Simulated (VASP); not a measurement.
# ScAl (Cmcm) in VASP: single point with PBEsol

Aim: the single point of ScAl with PBEsol.

Everything below comes from runs of VASP 6.6.1. Logs are shortened: lines on timing, memory, paths and dates and some standing lists are left out, and cuts for length are marked.

## (1) The cell of the first run

It takes space group Cmcm (No. 63, orthorhombic). The conventional cell has a = 3.291 Å, b = 11.678 Å, c = 4.337 Å, α = 90.00°, β = 90.00°, γ = 90.00°. Within 3.9 Å of Sc (site symmetry m2m) lie 7 Al at 2.93 to 3.17 Å and 6 Sc at 3.29 to 3.40 Å. Al (site symmetry m2m) has 4 Al at 2.71 to 3.29 Å and 7 Sc at 2.93 to 3.17 Å within 3.6 Å.

## (2) Single point, PBEsol (strain +0.0600 x Voigt [0, 1, 0, 0, 0, 0])

Contents of INCAR:

```
SYSTEM = ScAl
  PREC = Accurate
  ENCUT = 520
  EDIFF = 1E-6
  ISMEAR = 0
  SIGMA = 0.15
  LREAL = .False.
  LASPH = .True.
  NELM = 80
  ALGO = Fast
  ISIF = 2
  LWAVE = .False.
  LCHARG = .False.
  GGA = PS
  NBANDS = 22
```

Contents of KPOINTS:

```
regular mesh
0
Gamma
  16 16 12
  0 0 0
```

Contents of POSCAR:

```
ScAl
1.0
    1.6453573193     -5.8391526724      0.0000000000
    1.6453573193      5.8391526724      0.0000000000
    0.0000000000      0.0000000000      4.3368114847
Sc Al
2 2
Direct
    0.8372590791      0.1627409209      0.2500000000
    0.1627409209      0.8372590791      0.7500000000
    0.5696044066      0.4303955934      0.2500000000
    0.4303955934      0.5696044066      0.7500000000
```

Potentials or basis: VASP PAW PBE potentials, release 64 (Sc_sv, Al).

Started as:

```console
$ cat potpaw_PBE.64/Sc_sv/POTCAR potpaw_PBE.64/Al/POTCAR > POTCAR
$ mpirun -np 1 vasp_std > vasp.out
```

OUTCAR:

```text
SYSTEM = ScAl
   PREC = Accurate
   ENCUT = 520
   EDIFF = 1E-6
   ISMEAR = 0
   LREAL = .False.
   LASPH = .True.
   NELM = 80
   ISIF = 2
   GGA = PS

 ion  position               nearest neighbor table
   1  0.837  0.163  0.250-   4 2.93   4 2.93   4 2.93   4 2.93   3 3.13   3 3.17   3 3.17   2 3.40
                             2 3.40   2 3.40   2 3.40
   2  0.163  0.837  0.750-   3 2.93   3 2.93   3 2.93   3 2.93   4 3.13   4 3.17   4 3.17   1 3.40
                             1 3.40   1 3.40   1 3.40
   3  0.570  0.430  0.250-   4 2.71   4 2.71   2 2.93   2 2.93   2 2.93   2 2.93   1 3.13   1 3.17
                             1 3.17
   4  0.430  0.570  0.750-   3 2.71   3 2.71   1 2.93   1 2.93   1 2.93   1 2.93   2 3.13   2 3.17
                             2 3.17

  LATTYP: Found a base centered orthorhombic cell.
 ALAT       =     3.2907146386
 B/A-ratio  =     3.5488660146
 C/A-ratio  =     1.3178935158

  Lattice vectors:

 A1 = (   1.6453573193,  -5.8391526724,   0.0000000000)
 A2 = (   1.6453573193,   5.8391526724,   0.0000000000)
 A3 = (   0.0000000000,   0.0000000000,   4.3368114847)

Analysis of symmetry for initial positions (statically):
=====================================================================
 Subroutine PRICEL returns:
 Original cell was already a primitive cell.

 Routine SETGRP: Setting up the symmetry group for a
 base centered orthorhombic supercell.

 Subroutine GETGRP returns: Found  8 space group operations
 (whereof  4 operations were pure point group operations)
 out of a pool of  8 trial point group operations.

The static configuration has the point symmetry C_2h.
 The point group associated with its full space group is D_2h.

Analysis of symmetry for dynamics (positions and initial velocities):
=====================================================================
 Subroutine PRICEL returns:
 Original cell was already a primitive cell.

 Routine SETGRP: Setting up the symmetry group for a
 base centered orthorhombic supercell.

 Subroutine GETGRP returns: Found  8 space group operations
 (whereof  4 operations were pure point group operations)
 out of a pool of  8 trial point group operations.

The dynamic configuration has the point symmetry C_2h.
 The point group associated with its full space group is D_2h.

 Subroutine INISYM returns: Found  8 space group operations
 (whereof  4 operations are pure point group operations),
 and found     1 'primitive' translations

----------------------------------------------------------------------------------------

                                     Primitive cell

  volume of cell :      83.3318

  direct lattice vectors                    reciprocal lattice vectors
     1.645357319 -5.839152672  0.000000000     0.303885359 -0.085628862  0.000000000
     1.645357319  5.839152672  0.000000000     0.303885359  0.085628862  0.000000000
     0.000000000  0.000000000  4.336811485     0.000000000  0.000000000  0.230584152

  length of vectors
     6.066539758  6.066539758  4.336811485     0.315719201  0.315719201  0.230584152

  position of ions in fractional coordinates (direct lattice)
     0.837259079  0.162740921  0.250000000
     0.162740921  0.837259079  0.750000000
     0.569604407  0.430395593  0.250000000
     0.430395593  0.569604407  0.750000000

  ion indices of the primitive-cell ions
   primitive index   ion index
                 1           1
                 2           2
                 3           3
                 4           4

----------------------------------------------------------------------------------------

 KPOINTS: regular mesh

Automatic generation of k-mesh.
 Grid dimensions read from file:
 generate k-points for:   16   16   12

 Generating k-lattice:

  Cartesian coordinates                     Fractional coordinates (reciprocal lattice)
     0.018992835 -0.005351804  0.000000000     0.062500000  0.000000000  0.000000000
     0.018992835  0.005351804  0.000000000     0.000000000  0.062500000  0.000000000
     0.000000000  0.000000000  0.019215346     0.000000000  0.000000000  0.083333333

  Length of vectors
     0.019732450  0.019732450  0.019215346

  Shift w.r.t. Gamma in fractional coordinates (k-lattice)
     0.000000000  0.000000000  0.000000000

 Subroutine IBZKPT returns following result:
 ===========================================

 Found    511 irreducible k-points:

 Following reciprocal coordinates:
            Coordinates               Weight
  0.000000  0.000000  0.000000      1.000000
  0.062500  0.000000  0.000000      4.000000
  0.125000  0.000000  0.000000      4.000000
  0.187500  0.000000  0.000000      4.000000
  0.250000  0.000000  0.000000      4.000000
  0.312500  0.000000  0.000000      4.000000
[... 16 lines left out ...]
 -0.125000  0.062500  0.000000      4.000000
 -0.062500  0.062500  0.000000      2.000000
 [... further k-points ...]
   k-points           NKPTS =    511   k-points in BZ     NKDIM =    511   number of bands    NBANDS=     22
   number of dos      NEDOS =    301   number of ions     NIONS =      4
   total plane-waves  NPLWV =  73728
   dimension x,y,z NGX =    48 NGY =   48 NGZ =   32
   dimension x,y,z NGXF=    96 NGYF=   96 NGZF=   64
   ions per type =               2   2
   NGX,Y,Z   is equivalent  to a cutoff of  13.15, 13.15, 12.27 a.u.
   NGXF,Y,Z  is equivalent  to a cutoff of  26.31, 26.31, 24.53 a.u.
 SYSTEM =  ScAl
   PREC   = accura    normal or accurate (medium, high low for compatibility)
   ISTART =      0    job   : 0-new  1-cont  2-samecut
   ICHARG =      2    charge: 1-file 2-atom 10-const
   ISPIN  =      1    spin polarized calculation?
   LNONCOLLINEAR =      F non collinear calculations
   LSORBIT =      F    spin-orbit coupling
   LASPH  =      T    aspherical Exc in radial PAW
   ENCUT  =  520.0 eV  38.22 Ry    6.18 a.u.  11.28 11.28  8.06*2*pi/ulx,y,z
   NELM   =     80;   NELMIN=  2; NELMDL= -5     # of ELM steps
   EDIFF  = 0.1E-05   stopping-criterion for ELM
   LREAL  =      F    real-space projection
   EDIFFG = 0.1E-04   stopping-criterion for IOM
   NSW    =      0    number of steps for IOM
   IBRION =     -1    ionic relax: 0-MD 1-quasi-New 2-CG
   NFREE  =      0    steps in history (QN), initial steepest desc. (CG)
   ISIF   =      2    stress and relaxation
   ISYM   =      2    0-nonsym 1-usesym 2-fastsym
   POTIM  = 0.5000    time-step for ionic-motion
   TEBEG  =    0.0;   TEEND  =   0.0 temperature during run
   PSTRESS=    0.0 pullay stress
   NELECT =      28.0000    total number of electrons
   NUPDOWN=      -1.0000    fix difference up-down
   EMIN   =  10.00;   EMAX   =-10.00  energy-range for DOS
   EFERMI =   0.00;   METHOD = LEGACY
   ISMEAR =     0;   SIGMA  =   0.15  broadening in eV -4-tet -1-fermi 0-gaus
   EFERMI_NEDOS =   21; number of points for ismear=-14 and -15
   IALGO  =     68    algorithm
   IMIX   =      4    mixing-type and parameters
     AMIX     =   0.40;   BMIX     =  1.00
     AMIX_MAG =   1.60;   BMIX_MAG =  1.00
  volume/ion in A,a.u.               =      20.83       140.59
  Fermi-wavevector in a.u.,A,eV,Ry     =   1.138127  2.150748 17.624069  1.295333
  Thomas-Fermi vector in A             =   2.274831
   LORBIT       =      0    0 simple, 1 ext, 2 COOP (PROOUT), +10 PAW based schemes
   GGA     = PS    functional components
   LHFCALC =     F    Hartree Fock is set to
   AEXX    =    0.0000 exact exchange contribution
   IVDW    =     0    specifies the selected vdW correction
   LEPSILON=     F    determine dielectric tensor
   LRPA    =     F    only Hartree local field effects (RPA)
 non-spin polarized calculation
 RMM-DIIS sequential band-by-band and
 Gauss-broadening in eV      SIGMA  =   0.15
  energy-cutoff  :      520.00
  volume of cell :       83.33
 maximum number of plane-waves:      2264
 NGX is ok and might be reduce to    48

 number of electron      28.0000001 magnetization

 Free energy of the ion-electron system (eV)
  ---------------------------------------------------
  ext. energy  EPLUGINS =         0.00000000
  ---------------------------------------------------
  free energy    TOTEN  =       -22.92286600 eV

  energy without entropy =      -22.86606320  energy(sigma->0) =      -22.89446460

 E-fermi :   4.9919     XC(G=0): -10.0476

 val. band max:        4.9914272836   @ k =   0.2500   0.2500   0.2500
 cond. band min:       4.9927848111   @ k =   0.3125   0.2500   0.5000
 fundamental gap:      0.0013575276
 Fermi energy:         4.9918625181

 k-point     1 :       0.0000    0.0000    0.0000
  band No.  band energies     occupation
      1     -44.2375      2.00000
      2     -44.2129      2.00000
      3     -23.0372      2.00000
      4     -23.0227      2.00000
      5     -22.9465      2.00000
      6     -22.9221      2.00000
[... 14 lines left out ...]
     21       7.6900      0.00000
     22       8.3742      0.00000

 k-point     2 :       0.0625    0.0000    0.0000
  band No.  band energies     occupation
      1     -44.2366      2.00000
      2     -44.2124      2.00000
      3     -23.0357      2.00000
      4     -23.0209      2.00000
      5     -22.9473      2.00000
      6     -22.9221      2.00000
[... 14 lines left out ...]
     21       7.6804      0.00000
     22       8.4542      0.00000

 k-point     3 :       0.1250    0.0000    0.0000
  band No.  band energies     occupation
      1     -44.2339      2.00000
      2     -44.2111      2.00000
      3     -23.0316      2.00000
      4     -23.0156      2.00000
      5     -22.9501      2.00000
      6     -22.9225      2.00000
[... 14 lines left out ...]
     21       7.7020      0.00000
     22       8.5862      0.00000
[... 476 lines left out ...]
 k-point    23 :      -0.1250    0.0625    0.0000
  band No.  band energies     occupation
      1     -44.2366      2.00000
      2     -44.2125      2.00000
      3     -23.0352      2.00000
      4     -23.0207      2.00000
      5     -22.9480      2.00000
      6     -22.9223      2.00000
[... 14 lines left out ...]
     21       7.6153      0.00000
     22       8.4038      0.00000

 k-point    24 :      -0.0625    0.0625    0.0000
  band No.  band energies     occupation
      1     -44.2375      2.00000
      2     -44.2129      2.00000
      3     -23.0369      2.00000
      4     -23.0226      2.00000
      5     -22.9468      2.00000
      6     -22.9221      2.00000
[... 14 lines left out ...]
     21       7.6141      0.00000
     22       8.3589      0.00000

 [... further k-points ...]
[... 5 lines left out ...]
  --------------------------------------------------------------------------------------
  -------------------------------------------------------------------------------------
  Total       -0.9463075     -4.2841368     -1.0280733      0.0000000      0.0000000      0.0000000
  in kB      -18.1941714    -82.3689092    -19.7662409      0.0000000      0.0000000      0.0000000
  external PRESSURE =     -40.1097738 kB  Pullay stress =       0.0000000 kB

 VOLUME and BASIS-vectors are now :
 -----------------------------------------------------------------------------
  energy-cutoff  :      520.00
  volume of cell :       83.33
      direct lattice vectors                 reciprocal lattice vectors
     1.645357319 -5.839152672  0.000000000     0.303885359 -0.085628862  0.000000000
     1.645357319  5.839152672  0.000000000     0.303885359  0.085628862  0.000000000
     0.000000000  0.000000000  4.336811485     0.000000000  0.000000000  0.230584152

 POSITION                                       TOTAL-FORCE (eV/Angst)
 -----------------------------------------------------------------------------------
      1.64536     -3.93861      1.08420         0.000000      0.090995      0.000000
      1.64536      3.93861      3.25261         0.000000     -0.090995      0.000000
      1.64536     -0.81286      1.08420         0.000000      0.118639      0.000000
      1.64536      0.81286      3.25261         0.000000     -0.118639     -0.000000
 -----------------------------------------------------------------------------------
    total drift:                                0.000000      0.000000      0.000000

  FREE ENERGIE OF THE ION-ELECTRON SYSTEM (eV)
  ---------------------------------------------------
  free  energy   TOTEN  =       -22.9228660001 eV

  energy  without entropy=      -22.8660631958  energy(sigma->0) =      -22.89446460
```

It took 58 min on 1 thread of Intel Xeon 6975P-C (Granite Rapids), shared host; peak memory 0.9 GiB.

Results:

| Quantity | Value |
| --- | --- |
| Free energy | -22.9229 eV |
| Pressure | -4.0 GPa |
| Largest force | 0.119 eV/Å |
| Band gap on the k mesh | zero (bands 14 and 15 overlap by 1.41 eV) |

Forces in eV/Å, atoms in the order of the input:
```
Sc   0.000  0.091  0.000
Sc   0.000 -0.091  0.000
Al   0.000  0.119  0.000
Al   0.000 -0.119  0.000
```

Levels at points of the mesh, in eV from the Fermi level:
```tsv
k point	band 11	band 12	band 13	band 14	band 15	band 16	band 17	band 18
(0.00, 0.00, 0.00)	-2.72	-1.26	-0.95	0.61	1.09	1.46	1.77	2.11
(0.50, 0.00, 0.00)	-1.97	-1.95	-0.94	-0.19	-0.08	0.10	1.26	1.60
(0.50, 0.50, 0.00)	-1.63	-1.41	-0.41	-0.32	0.99	1.77	1.99	2.19
(0.00, 0.00, 0.50)	-1.90	-1.90	-1.32	-1.32	1.62	1.62	1.62	1.62
(0.50, 0.00, 0.50)	-2.04	-2.04	-1.49	-1.49	0.02	0.02	2.27	2.27
(0.50, 0.50, 0.50)	-3.43	-3.43	0.28	0.28	1.34	1.34	1.87	1.87
```

Caveat: the cell differs from its parent crystal (strain +0.0600 x Voigt [0, 1, 0, 0, 0, 0]); the stress differs along the axes, from -8 to -2 GPa; the PAW data sets were made with another functional, which shifts forces and pressure a little.
